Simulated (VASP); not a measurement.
# BeS (P1) in VASP: single point with HF

Aim: the single point of BeS with HF.

Program: VASP 6.6.1. These are calculated values, not measurements. Logs are shortened: lines on timing, memory, paths and dates and some standing lists are left out, and cuts for length are marked.

### Step 1. The cell of the first run

The typed cell holds 2 atoms: a = 3.408 Å, b = 3.408 Å, c = 3.408 Å, α = 60.00°, β = 60.00°, γ = 60.00°.

### Step 2. Single point, HF

POSCAR

```
BeS
1.0
    0.0000000000      2.4100000000      2.4100000000
    2.4100000000      0.0000000000      2.4100000000
    2.4100000000      2.4100000000      0.0000000000
Be S
1 1
Direct
    0.0000000000      0.0000000000      0.0000000000
    0.2720000000      0.2500000000      0.2360000000
```

INCAR.step1

```
SYSTEM = BeS
PREC     = Accurate       ! precision mode
ENCUT    = 520            ! plane-wave cutoff, eV
EDIFF    = 1E-5           ! SCF threshold, eV
ISMEAR   = 0              ! smearing method
SIGMA    = 0.01           ! smearing width, eV
LREAL    = .False.        ! projectors in reciprocal space
LASPH    = .True.         ! aspherical terms in the spheres
NELM     = 120            ! most SCF steps
ALGO     = Normal         ! electronic algorithm
ISIF     = 2              ! what is computed and relaxed
LWAVE    = .True.         ! write WAVECAR
GGA      = PE             ! functional
NBANDS   = 11             ! bands
GGA_COMPAT= .False.
```

INCAR.step2

```
SYSTEM = BeS
PREC     = Accurate       ! precision mode
ENCUT    = 520            ! plane-wave cutoff, eV
EDIFF    = 1E-6           ! SCF threshold, eV
ISMEAR   = 0              ! smearing method
SIGMA    = 0.01           ! smearing width, eV
LREAL    = .False.        ! projectors in reciprocal space
LASPH    = .True.         ! aspherical terms in the spheres
NELM     = 120            ! most SCF steps
ALGO     = Normal         ! electronic algorithm
ISIF     = 2              ! what is computed and relaxed
LWAVE    = .False.        ! write WAVECAR
LCHARG   = .True.         ! write CHGCAR
GGA      = PE             ! functional
LHFCALC  = .True.         ! exact exchange
AEXX     = 1.0            ! exact-exchange fraction
ALDAC    = 0.0          
AGGAC    = 0.0          
PRECFOCK = Normal       
LELF     = .True.         ! ELF
LVHAR    = .True.       
ISTART   = 1            
NBANDS   = 11             ! bands
GGA_COMPAT= .False.
```

KPOINTS

```
Automatic mesh
0
Gamma
  2 2 2
  0 0 0
```

Potentials or basis: VASP PAW PBE potentials, release 64 (Be, S).

Command:

```bash
$ cat potpaw_PBE.64/Be/POTCAR potpaw_PBE.64/S/POTCAR > POTCAR
$ cp INCAR.step1 INCAR
$ mpirun -np 1 vasp_std > vasp.out
$ cp INCAR.step2 INCAR
$ mpirun -np 1 vasp_std > vasp.out
```

OUTCAR:

```text
SYSTEM = BeS
   PREC = Accurate
   ENCUT = 520
   EDIFF = 1E-6
   ISMEAR = 0
   LREAL = .False.
   LASPH = .True.
   NELM = 120
   ISIF = 2
   GGA = PE
   LHFCALC = .True.
   AEXX = 1.0
   PRECFOCK = Normal
   ISTART = 1

 ion  position               nearest neighbor table
   1  0.000  0.000  0.000-   2 2.03   2 2.09   2 2.11   2 2.13
   2  0.272  0.250  0.236-   1 2.03   1 2.09   1 2.11   1 2.13

  LATTYP: Found a face centered cubic cell.
 ALAT       =     4.8200000000

  Lattice vectors:

 A1 = (   0.0000000000,   2.4100000000,   2.4100000000)
 A2 = (   2.4100000000,   0.0000000000,   2.4100000000)
 A3 = (   2.4100000000,   2.4100000000,   0.0000000000)

Analysis of symmetry for initial positions (statically):
=====================================================================
 Subroutine PRICEL returns:
 Original cell was already a primitive cell.

 Routine SETGRP: Setting up the symmetry group for a
 face centered cubic supercell.

 Subroutine GETGRP returns: Found  1 space group operations
 (whereof  1 operations were pure point group operations)
 out of a pool of 48 trial point group operations.

The static configuration has the point symmetry C_1 .

Analysis of symmetry for dynamics (positions and initial velocities):
=====================================================================
 Subroutine PRICEL returns:
 Original cell was already a primitive cell.

 Routine SETGRP: Setting up the symmetry group for a
 face centered cubic supercell.

 Subroutine GETGRP returns: Found  1 space group operations
 (whereof  1 operations were pure point group operations)
 out of a pool of 48 trial point group operations.

The dynamic configuration has the point symmetry C_1 .

 Subroutine INISYM returns: Found  1 space group operations
 (whereof  1 operations are pure point group operations),
 and found     1 'primitive' translations

----------------------------------------------------------------------------------------

                                     Primitive cell

  volume of cell :      27.9950

  direct lattice vectors                    reciprocal lattice vectors
     0.000000000  2.410000000  2.410000000    -0.207468880  0.207468880  0.207468880
     2.410000000  0.000000000  2.410000000     0.207468880 -0.207468880  0.207468880
     2.410000000  2.410000000  0.000000000     0.207468880  0.207468880 -0.207468880

  length of vectors
[... 80 lines left out ...]
   ISMEAR =     0;   SIGMA  =   0.01  broadening in eV -4-tet -1-fermi 0-gaus
   EFERMI_NEDOS =   21; number of points for ismear=-14 and -15
   IALGO  =     38    algorithm
   IMIX   =      1    mixing-type and parameters
     AMIX     =   0.40;   BMIX     =  1.00
     AMIX_MAG =   1.60;   BMIX_MAG =  1.00
  volume/ion in A,a.u.               =      14.00        94.46
  Fermi-wavevector in a.u.,A,eV,Ry     =   1.078312  2.037714 15.820267  1.162757
  Thomas-Fermi vector in A             =   2.214247
   LORBIT       =      0    0 simple, 1 ext, 2 COOP (PROOUT), +10 PAW based schemes
   GGA     = PE    functional components
   LHFCALC =     T    Hartree Fock is set to
   PRECFOCK=normal    Normal, Fast or Accurate (Low or Medium for compatibility)
   ENCUT4O =  -1.0   cutoff for four orbital integrals eV
   NKREDX  =     1    reduce k-point grid by
   NKREDY  =     1    reduce k-point grid by
   NKREDZ  =     1    reduce k-point grid by
   AEXX    =    1.0000 exact exchange contribution
   HFSCREEN=    0.0000 screening length (either q_TF or 0.3 A-1)
   HFSCREENC=   0.0000 screening length for correlation (either q_TF or 0.3 A-1)
   ENCUTFOCK=  -1.0 apply spherical cutoff to Coloumb kernel
   IVDW    =     0    specifies the selected vdW correction
   LEPSILON=     F    determine dielectric tensor
   LRPA    =     F    only Hartree local field effects (RPA)
 non-spin polarized calculation
 Gauss-broadening in eV      SIGMA  =   0.01
  energy-cutoff  :      520.00
  volume of cell :       28.00
 maximum number of plane-waves:       754
 NGX is ok and might be reduce to    28
  NGX = 20; NGY = 20; NGZ = 20

 number of electron       8.0000000 magnetization

 Free energy of the ion-electron system (eV)
  ---------------------------------------------------
  ext. energy  EPLUGINS =         0.00000000
  ---------------------------------------------------
  free energy    TOTEN  =       -15.40131798 eV

  energy without entropy =      -15.40131798  energy(sigma->0) =      -15.40131798

 E-fermi :   1.0288     XC(G=0):   0.0000

 val. band max:        0.9339388222   @ k =   0.0000   0.0000   0.0000
 cond. band min:      12.3889891245   @ k =   0.5000   0.0000   0.5000
 fundamental gap:     11.4550503023
 Fermi energy:         1.0287891876

 k-point     1 :       0.0000    0.0000    0.0000
  band No.  band energies     occupation
      1     -17.6038      2.00000
      2       0.3671      2.00000
      3       0.7836      2.00000
      4       0.9339      2.00000
      5      15.7638      0.00000
      6      15.8030      0.00000
      7      15.9840      0.00000
      8      16.4416      0.00000
      9      23.7167      0.00000
     10      23.7216      0.00000
     11      25.6853      0.00000
[... 85 lines left out ...]
 k-point     8 :       0.5000    0.0000    0.5000
  band No.  band energies     occupation
      1     -14.5934      2.00000
      2      -5.5453      2.00000
      3      -2.5079      2.00000
      4      -2.4229      2.00000
      5      12.3890      0.00000
      6      14.5143      0.00000
      7      24.8281      0.00000
      8      24.8855      0.00000
      9      27.6160      0.00000
     10      28.0909      0.00000
     11      28.2575      0.00000

------------------------ aborting loop because EDIFF is reached ----------------------------------------

  FORCE on cell =-STRESS in cart. coord.  units (eV):
  Direction    XX          YY          ZZ          XY          YZ          ZX
  --------------------------------------------------------------------------------------
  -------------------------------------------------------------------------------------
  Total        2.8456452      2.8484540      2.8398094     -0.2011298      0.1450877     -0.1160645
  in kB      162.8584182    163.0191659    162.5244302    -11.5108106      8.3034774     -6.6424589
  external PRESSURE =     162.8006714 kB  Pullay stress =       0.0000000 kB

 VOLUME and BASIS-vectors are now :
 -----------------------------------------------------------------------------
  energy-cutoff  :      520.00
  volume of cell :       28.00
      direct lattice vectors                 reciprocal lattice vectors
     0.000000000  2.410000000  2.410000000    -0.207468880  0.207468880  0.207468880
     2.410000000  0.000000000  2.410000000     0.207468880 -0.207468880  0.207468880
     2.410000000  2.410000000  0.000000000     0.207468880  0.207468880 -0.207468880

 POSITION                                       TOTAL-FORCE (eV/Angst)
 -----------------------------------------------------------------------------------
      0.00000      0.00000      0.00000        -0.367116      0.256023      0.538325
      1.17126      1.22428      1.25802         0.367116     -0.256023     -0.538325
 -----------------------------------------------------------------------------------
    total drift:                               -0.000037     -0.000007      0.000095

  FREE ENERGIE OF THE ION-ELECTRON SYSTEM (eV)
  ---------------------------------------------------
  free  energy   TOTEN  =       -15.4013179767 eV

  energy  without entropy=      -15.4013179767  energy(sigma->0) =      -15.40131798
```

OSZICAR.step1:

```text
N       E                     dE             d eps       ncg     rms          rms(c)
DAV:   1     0.230430881723E+02    0.23043E+02   -0.39813E+03   176   0.630E+02
DAV:   2    -0.767385305452E+01   -0.30717E+02   -0.28510E+02   235   0.118E+02
DAV:   3    -0.874544422553E+01   -0.10716E+01   -0.10705E+01   223   0.224E+01
DAV:   4    -0.875126971225E+01   -0.58255E-02   -0.58248E-02   279   0.188E+00
DAV:   5    -0.875128633419E+01   -0.16622E-04   -0.16622E-04   219   0.789E-02    0.527E+00
DAV:   6    -0.847968655698E+01    0.27160E+00   -0.29883E-01   203   0.257E+00    0.409E+00
DAV:   7    -0.841493915247E+01    0.64747E-01   -0.20058E-01   226   0.237E+00    0.219E+00
DAV:   8    -0.842030764066E+01   -0.53685E-02   -0.19577E-02   236   0.732E-01    0.150E-01
DAV:   9    -0.842019232474E+01    0.11532E-03   -0.96030E-04   259   0.199E-01    0.974E-02
DAV:  10    -0.842046317117E+01   -0.27085E-03   -0.28932E-04   194   0.111E-01    0.358E-02
DAV:  11    -0.842047505589E+01   -0.11885E-04   -0.20462E-05   247   0.276E-02    0.324E-02
DAV:  12    -0.842047657499E+01   -0.15191E-05   -0.19144E-06   191   0.806E-03
   1 F= -.84204766E+01 E0= -.84204766E+01  d E =-.836102E-13
```

It used 35 s of CPU time on 1 thread of AMD EPYC 7R13 Processor (Zen 3), on a shared host.

Results:

```yaml
Free_energy: -15.4013 eV
Pressure: 16.3 GPa
Largest_force: 0.700 eV/Å
Band_gap_on_the_k_mesh: 11.46 eV, indirect (least direct gap 14.74 eV)
```

Forces in eV/Å, atoms in the order of the input:
```
Be  -0.367  0.256  0.538
S    0.367 -0.256 -0.538
```

Caveat: the k points lie up to 1.13 Å⁻¹ apart; the PAW data sets were made with another functional, which shifts forces and pressure a little.
